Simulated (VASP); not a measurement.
# LiSiC4N4 (P1) in VASP: further runs, part 2 of 2

VASP 6.6.1. The steps go on from the part before.

### Step 4. Single point, PBE

The input, INCAR:

```
PREC = Accurate
ENCUT = 650
EDIFF = 1E-6
ISMEAR = -1
SIGMA = 0.1
LREAL = False
LASPH = True
NELM = 120
ALGO = Normal
ISIF = 2
LWAVE = False
LCHARG = True
GGA = PE
LELF = True
LVHAR = True
NBANDS = 32
GGA_COMPAT = False
```

The input, KPOINTS:

```
regular mesh
0
Gamma
  3 3 3
```

The input, POSCAR:

```
LiSiC4N4
1.0
    5.7102790000      0.0000000000      0.0000000000
    0.0000000000      5.7102790000      0.0000000000
    0.0000000000      0.0000000000      5.7102790000
Li Si C N
1 1 4 4
Direct
    0.4913977058      0.4981625241      0.4904593979
    0.0011202605      0.0054904498      0.0062837560
    0.8735079319      0.3001863832      0.2215030124
    0.2187164585      0.1824562337      0.7935041353
    0.2091740176      0.7995973577      0.2029928835
    0.8087163517      0.7659426098      0.7688239051
    0.7079006122      0.3018624834      0.3340567072
    0.2904057753      0.2701258555      0.6256086612
    0.2762954314      0.6753093851      0.3464935776
    0.6329907873      0.7012872751      0.6972671563
```

Potentials or basis: VASP PAW PBE potentials, release 64 (Li_sv, Si, C, N).

Started as:

```console
$ cat potpaw_PBE.64/Li_sv/POTCAR potpaw_PBE.64/Si/POTCAR potpaw_PBE.64/C/POTCAR potpaw_PBE.64/N/POTCAR > POTCAR
$ mpirun -np 1 vasp_std > vasp.out
```

OUTCAR:

```text
PREC = Accurate
   ENCUT = 650
   EDIFF = 1E-6
   ISMEAR = -1
   LREAL = False
   LASPH = True
   NELM = 120
   ISIF = 2
   GGA = PE

 ion  position               nearest neighbor table
   1  0.491  0.498  0.490-   9 1.79  10 1.84   7 1.89   8 1.90
   2  0.001  0.005  0.006-   4 2.01   5 2.01   3 2.21   6 2.22
   3  0.874  0.300  0.222-   7 1.14   2 2.21
   4  0.219  0.182  0.794-   8 1.16   2 2.01
   5  0.209  0.800  0.203-   9 1.15   2 2.01
   6  0.809  0.766  0.769-  10 1.14   2 2.22
   7  0.708  0.302  0.334-   3 1.14   1 1.89
   8  0.290  0.270  0.626-   4 1.16   1 1.90
   9  0.276  0.675  0.346-   5 1.15   1 1.79
  10  0.633  0.701  0.697-   6 1.14   1 1.84

  LATTYP: Found a simple cubic cell.
 ALAT       =     5.7102790000

  Lattice vectors:

 A1 = (   5.7102790000,   0.0000000000,   0.0000000000)
 A2 = (   0.0000000000,   5.7102790000,   0.0000000000)
 A3 = (   0.0000000000,   0.0000000000,   5.7102790000)

Analysis of symmetry for initial positions (statically):
=====================================================================
 Subroutine PRICEL returns:
 Original cell was already a primitive cell.

 Routine SETGRP: Setting up the symmetry group for a
 simple cubic supercell.

 Subroutine GETGRP returns: Found  1 space group operations
 (whereof  1 operations were pure point group operations)
 out of a pool of 48 trial point group operations.

The static configuration has the point symmetry C_1 .

Analysis of symmetry for dynamics (positions and initial velocities):
=====================================================================
 Subroutine PRICEL returns:
 Original cell was already a primitive cell.

 Routine SETGRP: Setting up the symmetry group for a
 simple cubic supercell.

 Subroutine GETGRP returns: Found  1 space group operations
 (whereof  1 operations were pure point group operations)
 out of a pool of 48 trial point group operations.
[... 131 lines left out ...]
   GGA     = PE    functional components
   LHFCALC =     F    Hartree Fock is set to
   AEXX    =    0.0000 exact exchange contribution
   IVDW    =     0    specifies the selected vdW correction
   LEPSILON=     F    determine dielectric tensor
   LRPA    =     F    only Hartree local field effects (RPA)
 non-spin polarized calculation
  energy-cutoff  :      650.00
  volume of cell :      186.20
 maximum number of plane-waves:      7025
   NGX = 23   NGY = 23   NGZ = 23

 number of electron      42.9999993 magnetization

 Free energy of the ion-electron system (eV)
  ---------------------------------------------------
  ext. energy  EPLUGINS =         0.00000000
  ---------------------------------------------------
  free energy    TOTEN  =       -72.76999078 eV

  energy without entropy =      -72.64672763  energy(sigma->0) =      -72.70835921

 E-fermi :  -0.1823     XC(G=0):  -7.1802

 val. band max:       -0.1980290906   @ k =  -0.3333   0.0000   0.3333
 cond. band min:      -0.1771044844   @ k =   0.0000  -0.3333   0.3333
 fundamental gap:      0.0209246062
 Fermi energy:        -0.1822570877

 k-point     1 :       0.0000    0.0000    0.0000
  band No.  band energies     occupation
      1     -43.4748      2.00000
      2     -18.7662      2.00000
      3     -18.5467      2.00000
      4     -18.3537      2.00000
      5     -18.2459      2.00000
      6     -10.8101      2.00000
[... 479 lines left out ...]
     31       5.3695      0.00000
     32       6.3337      0.00000

------------------------ aborting loop because EDIFF is reached ----------------------------------------

  FORCE on cell =-STRESS in cart. coord.  units (eV):
  Direction    XX          YY          ZZ          XY          YZ          ZX
  --------------------------------------------------------------------------------------
  -------------------------------------------------------------------------------------
  Total        6.0609349     -1.3056910      2.4796882     -0.1542718     -1.4595974     -1.0934107
  in kB       52.1528707    -11.2351531     21.3371142     -1.3274712    -12.5594810     -9.4085332
  external PRESSURE =      20.7516106 kB  Pullay stress =       0.0000000 kB

 VOLUME and BASIS-vectors are now :
 -----------------------------------------------------------------------------
  energy-cutoff  :      650.00
  volume of cell :      186.20
      direct lattice vectors                 reciprocal lattice vectors
     5.710279000  0.000000000  0.000000000     0.175122792  0.000000000  0.000000000
     0.000000000  5.710279000  0.000000000     0.000000000  0.175122792  0.000000000
     0.000000000  0.000000000  5.710279000     0.000000000  0.000000000  0.175122792

 POSITION                                       TOTAL-FORCE (eV/Angst)
 -----------------------------------------------------------------------------------
      2.80602      2.84465      2.80066         0.106246     -0.726267      0.197061
      0.00640      0.03135      0.03588         0.745132      0.345236     -0.348864
      4.98797      1.71415      1.26484         3.853341     -2.086272     -3.170725
      1.24893      1.04188      4.53113        -1.863277     -2.020664      1.808440
      1.19444      4.56592      1.15915        -1.978368      2.479258     -2.505332
      4.61800      4.37375      4.39020         4.018510      2.336087      2.444261
      4.04231      1.72372      1.90756        -2.953203      0.550736      2.053753
      1.65830      1.54249      3.57240         0.262241      0.225339     -0.180316
      1.57772      3.85621      1.97857         0.094036     -0.328564      0.388021
      3.61455      4.00455      3.98159        -2.284658     -0.774889     -0.686298
 -----------------------------------------------------------------------------------
    total drift:                               -0.000394     -0.000425      0.000714

  FREE ENERGIE OF THE ION-ELECTRON SYSTEM (eV)
  ---------------------------------------------------
  free  energy   TOTEN  =       -72.7699907797 eV

  energy  without entropy=      -72.6467276349  energy(sigma->0) =      -72.70835921
```

stdout:

```text
POSCAR found type information on POSCAR LiSiC N
 POSCAR found :  4 types and      10 ions
 scaLAPACK will be used
 LDA part: xc-table for (Slater+PW92), standard interpolation
 POSCAR, INCAR and KPOINTS ok, starting setup
 FFT: planning ... GRIDC
 FFT: planning ... GRID_SOFT
 FFT: planning ... GRID
 WAVECAR not read
 entering main loop
```

Run time: 1.8 min. Hardware: 1 thread of Intel Xeon 8481C, shared host; peak memory 0.37 GiB.

What came out:

```
Free energy            : -72.7700 eV
Pressure               : 2.1 GPa
Largest force          : 5.409 eV/Å
Band gap on the k mesh : zero (an odd number of electrons rules out a gap without spin polarisation)
```

Forces on the atoms (eV/Å):
```
Li   0.106 -0.726  0.197
Si   0.745  0.345 -0.349
C    3.853 -2.086 -3.171
C   -1.863 -2.021  1.808
C   -1.978  2.479 -2.505
C    4.019  2.336  2.444
N   -2.953  0.551  2.054
N    0.262  0.225 -0.180
N    0.094 -0.329  0.388
N   -2.285 -0.775 -0.686
```

Caveat: the k points lie up to 0.37 Å⁻¹ apart, too coarse for converged energies and pressures of a metal; an odd number of electrons without spin polarisation forces a metal; a magnetic or distorted state may lie lower.

### Step 5. The runs side by side

```tsv
cell	gap on the mesh (eV)	pressure (GPa)	largest force (eV/Å)
as given, atomic positions A	none	-1.1	5.65
as given, atomic positions B	none	-2.7	4.26
as given, atomic positions C	none	2.1	5.41
```

Alike in all rows: task single point; level PBE; potentials or basis VASP PAW PBE potentials, release 64 (Li_sv, Si, C, N); no spin polarisation; k mesh 3 × 3 × 3; cutoff (eV) 650; smearing fermi-dirac 0.1 eV.

Caveats: all runs use coarse meshes; an odd number of electrons without spin polarisation forces a metal; a magnetic or distorted state may lie lower.

Absolute energies hang on the potentials; compare differences alone.

The gap in the log of VASP goes by the Fermi energy; the results here count the filled bands.